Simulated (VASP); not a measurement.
Runs of VASP 6.6.1 on SnSe. The structure is that of space group P4/nmm (No. 129), or close to it. The cells are those of the table. 

```tsv
cell	gap on the mesh (eV)	largest force (eV/Å)
a = 4.127, b = 4.127, c = 11.309 Å, 4 atoms	(b)	0.25
a = 4.127, b = 4.127, c = 11.144 Å, 4 atoms	1.32	0.10
a = 4.127, b = 4.127, c = 10.980 Å, 4 atoms	1.34	0.10
a = 4.190, b = 4.190, c = 10.815 Å, 4 atoms	1.43	0.26
a = 4.190, b = 4.190, c = 10.650 Å, 4 atoms	(a)	0.53
```

Alike in all rows: task single point; level LDA; potentials or basis VASP PAW LDA potentials, release 64 (Sn_d, Se); no spin polarisation; k mesh 6 × 6 × 4; cutoff (eV) 520; smearing gaussian 0.05 eV.

Problem. Fill in the values left out.

Solution. (a) 1.36; (b) 1.25.

Caveats: there is no dipole correction, which matters where the two faces differ; spin-orbit coupling is left out, which moves the levels of the heavy elements.

A k mesh can miss the band edges, and the runs leave out spin-orbit coupling on Se, Sn.

Timing: 5 timed runs behind this (LDA single point; inputs of 4 atoms) needed 55 to 58 s of wall time each (median 56 s), on one MPI rank of Intel Xeon 6975P-C (Granite Rapids). Launch command: `mpirun -np 1 vasp_std > vasp.out`. The hosts were shared with other jobs, which can slow a run.
